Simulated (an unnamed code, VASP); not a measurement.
## Two plane-wave programs on Ga2O3

File INCAR:

```
PREC = Accurate
ENCUT = 520
EDIFF = 1E-7
ISMEAR = 0
SIGMA = 0.05
LREAL = F
LASPH = T
NELM = 60
ALGO = Normal
ISIF = 2
LWAVE = F
LCHARG = T
GGA = PE
LELF = T
LVHAR = T
NBANDS = 55
```

Contents of KPOINTS:

```
Automatic mesh
0
Gamma
  8 6 8
```

POSCAR

```
Ga2O3
1.0
    0.0000000000      3.0371000000      0.0000000000
   -1.3859888959      0.0000000000      5.6300087380
    6.1070000000     -1.5185500000      0.0000000000
Ga O
4 6
Direct
    0.0905000000      0.7946000000      0.1810000000
    0.9095000000      0.2054000000      0.8190000000
    0.6586600000      0.3140200000      0.3173200000
    0.3413400000      0.6859800000      0.6826800000
    0.1645000000      0.1098000000      0.3290000000
    0.8355000000      0.8902000000      0.6710000000
    0.1733000000      0.5632000000      0.3466000000
    0.8267000000      0.4368000000      0.6534000000
    0.4959000000      0.2566000000      0.9918000000
    0.5041000000      0.7434000000      0.0082000000
```

Input for the unnamed code:

```yaml
crystal:
  lattice:
    - [0.0, 3.0371, 0.0]
    - [-1.3859888959, 0.0, 5.630008738]
    - [6.107, -1.51855, 0.0]
  atoms:
    - { symbol: Ga, position: [0.0905, 0.7946, 0.181] }
    - { symbol: Ga, position: [0.9095, 0.2054, 0.819] }
    - { symbol: Ga, position: [0.65866, 0.31402, 0.31732] }
    - { symbol: Ga, position: [0.34134, 0.68598, 0.68268] }
    - { symbol: O, position: [0.1645, 0.1098, 0.329] }
    - { symbol: O, position: [0.8355, 0.8902, 0.671] }
    - { symbol: O, position: [0.1733, 0.5632, 0.3466] }
    - { symbol: O, position: [0.8267, 0.4368, 0.6534] }
    - { symbol: O, position: [0.4959, 0.2566, 0.9918] }
    - { symbol: O, position: [0.5041, 0.7434, 0.0082] }
basis:
  ecutwfc: 420
  fft_grid_basis: typed
kpoints:
  mp_grid: { grid: [8, 6, 8] }
hamiltonian:
  xc: pbe
scf:
  occupations: { method: gaussian, width: 0.05 }
  n_extra_bands: 10
output:
  forces: true
  stress: false
  eigenvalues: true
  bader: false
  write_density: false
  volumetric_format: npy
  band_densities:
    - { e_range: [-1.82, -1.21] }
    - { e_range: [1.21, 1.82] }
    - { e_range: [-8.24, -5.89] }
    - { e_range: [-5.89, -3.55] }
    - { e_range: [-8.25, -1.19] }
    - { e_range: [-14.19, -12.68] }
    - { e_range: [-20.19, -18.23] }
  dos:
    e_range: [-30, 8]
    de: 0.02
    method: { smearing: { sigma: 0.03, scheme: gaussian } }
    projected: { site_lists: { Ga: [Ga], O: [O] } }
checkpoint:
  read: start.run
  write: ck
  compress: false
  write_wavefunctions: false
  write_every: 100000
```

Alike in both runs: task single point; functional PBE; k mesh 8 × 6 × 8; occupations gaussian, width 0.05 eV; no spin polarisation.

|  | VASP | unnamed code |
| --- | --- | --- |
| version | VASP 6.6.1 | unnamed code |
| potentials or method | VASP PAW PBE potentials, release 64 (Ga_d, O) | scalar-relativistic, plane waves, PAW |
| plane-wave cutoff (eV) | 520 | 420 |
| valence electrons in the cell | 88 | 88 |

|  | VASP | unnamed code | unnamed code less VASP |
| --- | --- | --- | --- |
| gap on the k mesh at the Fermi level (eV) | 2.42 | 2.44 | +0.015 |
| rms of the force components (eV/Å) | 0.087 | 0.082 | -0.0050 |

Atom by atom the forces differ by 0.010 eV/Å (rms over components). With one functional, cell and mesh, what is left measures potentials, basis and numerics.

Cost of the runs:

|  | unnamed code | VASP |
| --- | --- | --- |
| wall time | 7.6 s | not given |
| run on | 2 threads | 1 core |
| processor | Intel Xeon 6975P-C (Granite Rapids) | Intel Xeon 8259CL |
| launch command | `dft run input.yaml --threads 2 --pin off --max-ram 4096MiB --backend cpu --events-out ev --progress --plain --runs-dir out` | `mpirun -np 1 vasp_std > vasp.out` |

Each run was timed once on a shared host, so it is rough. A time includes anything else that the run computed. The unnamed code was a development build. These times show the scale of the cost.
